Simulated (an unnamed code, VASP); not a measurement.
## Two plane-wave programs on SrO

```xyz
2
Lattice="0.0450 2.5698 2.5698 2.5698 0.0450 2.5698 2.6148 2.6148 0.0000" Properties=species:S:1:pos:R:3 pbc="T T T"
Sr    0.0000    0.0000    0.0000
O     2.6148    2.6148    2.5698
```

Change from the starting cell: strain +0.0350 x Voigt [0, 0, 0, 0, 0, 1], atoms carried along.

Alike in both runs: task single point; functional r2SCAN; k mesh 8 × 8 × 8; occupations gaussian, width 0.05 eV; no spin polarisation.

|  | VASP | unnamed code |
| --- | --- | --- |
| version | VASP 6.6.1 | unnamed code |
| potentials or method | VASP PAW PBE potentials, release 64 (Sr_sv, O) | scalar-relativistic, plane waves, PAW |
| plane-wave cutoff (eV) | 520 | 500 |
| valence electrons in the cell | 16 | 16 |

|  | VASP | unnamed code | unnamed code less VASP |
| --- | --- | --- | --- |
| gap on the k mesh at the Fermi level (eV) | 3.70 | 3.75 | +0.053 |
| least direct gap on the mesh (eV) | 3.78 | 3.82 | +0.042 |
| pressure (GPa) | 1.7 | 1.1 | -0.55 |
| traceless stress, the component that is largest in VASP (GPa) | -1.93 | -1.94 | -0.002 |

VASP's potentials were made for PBE, not for r2SCAN.

How long it took:

- unnamed code: 5 s of wall time on 1 thread of an Arm Neoverse V2, started by `dft run input.yaml --threads 1 --pin off --max-ram 2560MiB --backend cpu --events-out ev --progress --plain --runs-dir out`.

Each run was timed once on a host shared with other jobs, which can slow it. A time includes anything else that the run computed. The unnamed code was a development build.
